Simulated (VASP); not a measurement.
# HC8 in VASP: single point with PBE+D3(BJ)

Aim: the single point of HC8 with PBE+D3(BJ).

All numbers are computed with VASP 6.6.1; they aren't measurements. Logs are shortened: lines on timing, memory, paths and dates and some standing lists are left out, and cuts for length are marked.

## (1) The cell of the first run

The cell holds a slab with vacuum, 9 atoms: a = 2.526 Å, b = 2.526 Å, c = 27.672 Å, α = 90.00°, β = 90.00°, γ = 120.00°.

## (2) Single point, PBE+D3(BJ)

Input file INCAR:

```
SYSTEM = HC8
PREC = Accurate
ENCUT = 520
EDIFF = 1E-6
ISMEAR = 1
SIGMA = 0.1
LREAL = .False.
LASPH = .True.
NELM = 120
ALGO = Normal
ISIF = 2
LWAVE = .False.
LCHARG = .True.
LDIPOL = .True.
IDIPOL = 3
DIPOL = 0.5 0.5 0.360
GGA = PE
IVDW = 12
LELF = .True.
LVHAR = .True.
LVACPOTAV = .True.
NBANDS = 26
GGA_COMPAT = .False.
NELMDL = -8
```

Input file KPOINTS:

```
Automatic mesh
0
Gamma
  15 15 1
  0 0 0
```

Input file POSCAR:

```
HC8
1.0
    2.5255210061      0.0000000290      0.0000000000
   -1.2627605281      2.1871653346      0.0000000000
    0.0000000000      0.0000000000     27.6721875550
C H
8 1
Direct
    1.0000000000      0.0000000000      0.2569249851
    0.6666666667      0.3333333333      0.2745350378
    0.6666666667      0.3333333333      0.3307089994
    0.3333333333      0.6666666667      0.3492315099
    0.3333333333      0.6666666667      0.4053437917
    0.0000000000      0.0000000000      0.4236211592
    0.0000000000      0.0000000000      0.4809074440
    0.6666666667      0.3333333333      0.4976796363
    1.0000000000      0.0000000000      0.2168444786
```

Potentials or basis: VASP PAW PBE potentials, release 64 (C, H).

Started as:

```
cat potpaw_PBE.64/C/POTCAR potpaw_PBE.64/H/POTCAR > POTCAR
mpirun -np 1 vasp_std > vasp.out
```

OUTCAR:

```text
SYSTEM = HC8
   PREC = Accurate
   ENCUT = 520
   EDIFF = 1E-6
   ISMEAR = 1
   LREAL = .False.
   LASPH = .True.
   NELM = 120
   ISIF = 2
   GGA = PE
   IVDW = 12
   NELMDL = -8
 IVDW          = 12

 ion  position               nearest neighbor table
   1  0.000  0.000  0.257-   9 1.11   2 1.54   2 1.54   2 1.54
   2  0.667  0.333  0.275-   1 1.54   1 1.54   1 1.54   3 1.55
   3  0.667  0.333  0.331-   4 1.55   4 1.55   4 1.55   2 1.55
   4  0.333  0.667  0.349-   3 1.55   3 1.55   3 1.55   5 1.55
   5  0.333  0.667  0.405-   6 1.54   6 1.54   6 1.54   4 1.55
   6  0.000  0.000  0.424-   5 1.54   5 1.54   5 1.54   7 1.59
   7  0.000  0.000  0.481-   8 1.53   8 1.53   8 1.53   6 1.59
   8  0.667  0.333  0.498-   7 1.53   7 1.53   7 1.53
   9  0.000  0.000  0.217-   1 1.11

  LATTYP: Found a hexagonal cell.
 ALAT       =     2.5255210061
 C/A-ratio  =    10.9570213386

  Lattice vectors:

 A1 = (   2.5255210061,   0.0000000290,   0.0000000000)
 A2 = (  -1.2627605281,   2.1871653346,   0.0000000000)
 A3 = (   0.0000000000,   0.0000000000,  27.6721875550)

Analysis of symmetry for initial positions (statically):
=====================================================================
 Subroutine PRICEL returns:
 Original cell was already a primitive cell.

 Routine SETGRP: Setting up the symmetry group for a
 hexagonal supercell.

 Subroutine GETGRP returns: Found  6 space group operations
 (whereof  6 operations were pure point group operations)
 out of a pool of 24 trial point group operations.

The static configuration has the point symmetry C_3v.

Analysis of symmetry for dynamics (positions and initial velocities):
=====================================================================
 Subroutine PRICEL returns:
 Original cell was already a primitive cell.

 Routine SETGRP: Setting up the symmetry group for a
 hexagonal supercell.

 Subroutine GETGRP returns: Found  6 space group operations
 (whereof  6 operations were pure point group operations)
 out of a pool of 24 trial point group operations.

The dynamic configuration has the point symmetry C_3v.

 Subroutine INISYM returns: Found  6 space group operations
[... 115 lines left out ...]
   IBRION =     -1    ionic relax: 0-MD 1-quasi-New 2-CG
   NFREE  =      0    steps in history (QN), initial steepest desc. (CG)
   ISIF   =      2    stress and relaxation
   ISYM   =      2    0-nonsym 1-usesym 2-fastsym
   POTIM  = 0.5000    time-step for ionic-motion
   TEBEG  =    0.0;   TEEND  =   0.0 temperature during run
   PSTRESS=    0.0 pullay stress
   NELECT =      33.0000    total number of electrons
   NUPDOWN=      -1.0000    fix difference up-down
   EMIN   =  10.00;   EMAX   =-10.00  energy-range for DOS
   EFERMI =   0.00;   METHOD = LEGACY
   ISMEAR =     1;   SIGMA  =   0.10  broadening in eV -4-tet -1-fermi 0-gaus
   EFERMI_NEDOS =   21; number of points for ismear=-14 and -15
   IALGO  =     38    algorithm
   IMIX   =      4    mixing-type and parameters
     AMIX     =   0.40;   BMIX     =  1.00
     AMIX_MAG =   1.60;   BMIX_MAG =  1.00
  volume/ion in A,a.u.               =      16.98       114.61
  Fermi-wavevector in a.u.,A,eV,Ry     =   0.982096  1.855893 13.123000  0.964513
  Thomas-Fermi vector in A             =   2.113153
   LORBIT       =      0    0 simple, 1 ext, 2 COOP (PROOUT), +10 PAW based schemes
   GGA     = PE    functional components
   LHFCALC =     F    Hartree Fock is set to
   AEXX    =    0.0000 exact exchange contribution
   IVDW    =    12    specifies the selected vdW correction
   LEPSILON=     F    determine dielectric tensor
   LRPA    =     F    only Hartree local field effects (RPA)
 non-spin polarized calculation
 Methfessel and Paxton  Order N= 1 SIGMA  =   0.10
  energy-cutoff  :      520.00
  volume of cell :      152.85
 maximum number of plane-waves:      4147
 NGX is ok and might be reduce to    20

 number of electron      32.9999998 magnetization

 dipolmoment           0.000000      0.000000      0.112396 electrons x Angstroem

 Free energy of the ion-electron system (eV)
  ---------------------------------------------------
  ext. energy  EPLUGINS =         0.00000000
  ---------------------------------------------------
  free energy    TOTEN  =       -74.18616348 eV

  energy without entropy =      -74.18352319  energy(sigma->0) =      -74.18528338

 E-fermi :   0.9071     XC(G=0):  -4.7699

 val. band max:        0.8771126005   @ k =   0.3333   0.1333   0.0000
 cond. band min:       0.9161678743   @ k =   0.2667   0.2000   0.0000
 fundamental gap:      0.0390552739
 Fermi energy:         0.9071289686

 k-point     1 :       0.0000    0.0000    0.0000
  band No.  band energies     occupation
      1     -21.5995      2.00000
      2     -20.3540      2.00000
      3     -18.6434      2.00000
      4     -16.6950      2.00000
      5     -12.5886      2.00000
      6      -9.5913      2.00000
[... 685 lines left out ...]
     25      10.0292      0.00000
     26      10.3420      0.00000

 [... further k-points ...]

------------------------ aborting loop because EDIFF is reached ----------------------------------------

 Edisp (eV)   -1.30579

 E8    (eV) :    -0.3852

  FORCE on cell =-STRESS in cart. coord.  units (eV):
  Direction    XX          YY          ZZ          XY          YZ          ZX
  --------------------------------------------------------------------------------------
  -------------------------------------------------------------------------------------
  Total      -0.96728    -0.96728    -2.19318    -0.00000     0.00000     0.00000
  in kB     -10.13885   -10.13885   -22.98839    -0.00000     0.00000     0.00000
  external pressure =      -14.42 kB  Pullay stress =        0.00 kB

 VOLUME and BASIS-vectors are now :
 -----------------------------------------------------------------------------
  energy-cutoff  :      520.00
  volume of cell :      152.85
      direct lattice vectors                 reciprocal lattice vectors
     2.525521006  0.000000029  0.000000000     0.395957900  0.228606406  0.000000000
    -1.262760528  2.187165335  0.000000000    -0.000000005  0.457212803  0.000000000
     0.000000000  0.000000000 27.672187555     0.000000000  0.000000000  0.036137367

 POSITION                                       TOTAL-FORCE (eV/Angst)
 -----------------------------------------------------------------------------------
      0.00000      0.00000      7.10968        -0.000000     -0.000000      0.045762
      1.26276      0.72906      7.59699        -0.000000      0.000000      0.052235
      1.26276      0.72906      9.15144         0.000000     -0.000000      0.016476
     -0.00000      1.45811      9.66400         0.000000     -0.000000     -0.042156
     -0.00000      1.45811     11.21675         0.000000      0.000000      0.216233
      0.00000      0.00000     11.72252        -0.000000      0.000000     -0.305158
      0.00000      0.00000     13.30776        -0.000000      0.000000      3.392772
      1.26276      0.72906     13.77188         0.000000      0.000000     -3.388162
      0.00000      0.00000      6.00056        -0.000000     -0.000000      0.011997
 -----------------------------------------------------------------------------------
    total drift:                               -0.000000      0.000000     -0.000096

  FREE ENERGIE OF THE ION-ELECTRON SYSTEM (eV)
  ---------------------------------------------------
  free  energy   TOTEN  =       -75.4919560599 eV

  energy  without entropy=      -75.4893157715  energy(sigma->0) =      -75.49107596

 vacuum level on the upper side and lower side of the slab         6.249         2.566
```

OSZICAR:

```text
N       E                     dE             d eps       ncg     rms          rms(c)
DAV:   1     0.226316717319E+03    0.22632E+03   -0.14334E+04  1404   0.105E+03
DAV:   2    -0.551695907577E+02   -0.28149E+03   -0.26394E+03  1984   0.255E+02
DAV:   3    -0.768633277148E+02   -0.21694E+02   -0.21342E+02  1868   0.750E+01
[... 19 lines left out ...]
DAV:  23    -0.741861547641E+02   -0.11360E-04   -0.35535E-07  1262   0.283E-03    0.340E-04
DAV:  24    -0.741861600153E+02   -0.52513E-05   -0.19676E-07  1232   0.199E-03    0.262E-04
DAV:  25    -0.741861619567E+02   -0.19413E-05   -0.81303E-08  1254   0.142E-03    0.134E-04
DAV:  26    -0.741861631169E+02   -0.11603E-05   -0.53943E-08  1170   0.887E-04    0.141E-04
DAV:  27    -0.741861634751E+02   -0.35813E-06   -0.12360E-08  1240   0.561E-04
   1 F= -.75491956E+02 E0= -.75491076E+02  d E =-.264029E-02
```

stdout:

```text
POSCAR found type information on POSCAR C H
 POSCAR found :  2 types and       9 ions
 scaLAPACK will be used
 LDA part: xc-table for (Slater+PW92), standard interpolation
 POSCAR, INCAR and KPOINTS ok, starting setup
 FFT: planning ... GRIDC
 FFT: planning ... GRID_SOFT
 FFT: planning ... GRID
 WAVECAR not read
 entering main loop
 -----------------------------------------------------------------------------
|                                                                             |
|           W    W    AA    RRRRR   N    N  II  N    N   GGGG   !!!           |
|           W    W   A  A   R    R  NN   N  II  NN   N  G    G  !!!           |
|           W    W  A    A  R    R  N N  N  II  N N  N  G       !!!           |
|           W WW W  AAAAAA  RRRRR   N  N N  II  N  N N  G  GGG   !            |
|           WW  WW  A    A  R   R   N   NN  II  N   NN  G    G                |
|           W    W  A    A  R    R  N    N  II  N    N   GGGG   !!!           |
|                                                                             |
|     Did not find any points to average over, which means that no vacuum     |
|     field-free region was found. Please increase the size of  your cell     |
|     in the dimension of the dipole correction to obtain accurate            |
|     workfunction values.                                                    |
|                                                                             |
 -----------------------------------------------------------------------------
```

Wall time 4.1 min (1 thread of Intel Xeon 8481C, shared host); peak memory 0.31 GiB.

What came out:

| Quantity | Value |
| --- | --- |
| Free energy | -75.4920 eV |
| Largest force | 3.393 eV/Å |
| Band gap on the k mesh | zero (an odd number of electrons rules out a gap without spin polarisation) |
| Dispersion energy per atom | -0.145 eV |

Forces in eV/Å, atoms in the order of the input:
```
C    0.000  0.000  0.046
C    0.000  0.000  0.052
C    0.000  0.000  0.016
C    0.000  0.000 -0.042
C    0.000  0.000  0.216
C    0.000  0.000 -0.305
C    0.000  0.000  3.393
C    0.000  0.000 -3.388
H    0.000  0.000  0.012
```

Caveat: an odd number of electrons without spin polarisation forces a metal; a magnetic or distorted state may lie lower.

The gap in the log of VASP goes by the Fermi energy; the results here count the filled bands.